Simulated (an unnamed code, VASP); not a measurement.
# CdP: VASP beside the unnamed code

Contents of INCAR:

```
SYSTEM = CdP
PREC = Accurate
ENCUT = 600
EDIFF = 1E-7
ISMEAR = 0
SIGMA = 0.1
LREAL = .False.
LASPH = .True.
NELM = 80
ALGO = Normal
ISIF = 3
LWAVE = .False.
LCHARG = .False.
GGA = PE
IBRION = 2
NSW = 100
EDIFFG = -0.01
```

File KPOINTS:

```
regular mesh
0
Gamma
  16 16 16
  0 0 0
```

The input POSCAR:

```
CdP
1.0
    0.0000000000      2.9519525536      2.9519525536
    2.9519525536      0.0000000000      2.9519525536
    2.9519525536      2.9519525536      0.0000000000
Cd P
1 1
Direct
    0.0000000000      0.0000000000      0.0000000000
    0.2500000000      0.2500000000      0.2500000000
```

Input for the unnamed code:

```yaml
crystal:
  lattice:
    - [0.0, 2.9519525536, 2.9519525536]
    - [2.9519525536, 0.0, 2.9519525536]
    - [2.9519525536, 2.9519525536, 0.0]
  atoms:
    - { symbol: Cd, position: [0.0, 0.0, 0.0] }
    - { symbol: P, position: [0.25, 0.25, 0.25] }
basis:
  ecutwfc: 420
kpoints:
  mp_grid: { grid: [16, 16, 16] }
hamiltonian:
  xc: pbe
scf:
  occupations: { method: gaussian, width: 0.1 }
output:
  forces: true
  stress: true
  eigenvalues: true
relax:
  adjacent_minimum: "off"
  f_tol: 0.01
  max_steps: 80
  cell: { stress_tol: 0.05 }
```

Alike in both runs: task relaxation of cell and atoms; functional PBE; k mesh 16 × 16 × 16; occupations gaussian, width 0.1 eV; no spin polarisation.

|  | VASP | unnamed code |
| --- | --- | --- |
| version | VASP 6.6.1 | unnamed code |
| potentials or method | VASP PAW PBE potentials, release 64 (Cd, P) | scalar-relativistic, plane waves, PAW |
| plane-wave cutoff (eV) | 600 | 420 |
| valence electrons in the cell | 17 | 25 |

```csv
,VASP,unnamed code,unnamed code less VASP
"gap on the k mesh at the Fermi level, each at its own relaxed structure (eV)",none,none,-
relaxed volume (Å³/atom),25.92,25.77,-0.153
relaxed length of the cell vector where the two differ most in proportion (Å),4.185,4.177,-0.0083
```

A gap of «none» marks a metal or a gap that the smearing closes. VASP's potentials hold 17 valence electrons a cell and the unnamed code's 25, so a difference there can come from the potentials and not from the codes.

Cost of the runs:

|  | VASP | unnamed code |
| --- | --- | --- |
| wall time | not given | 41 s |
| run on | 1 core | 1 thread |
| processor | Intel Xeon 6975P-C (Granite Rapids) | Intel Xeon Platinum 8488C (Sapphire Rapids) |
| launch command | `mpirun -np 1 vasp_std > vasp.out` | `dft run input.yaml --threads 1 --pin off --max-ram 2560MiB --backend cpu --events-out ev --progress --plain --runs-dir out` |

Each run was timed once on a host shared with other jobs, which can slow it. The unnamed code's time covers its whole relaxation, of 3 steps. The unnamed code was a development build. These times show the scale of the cost.
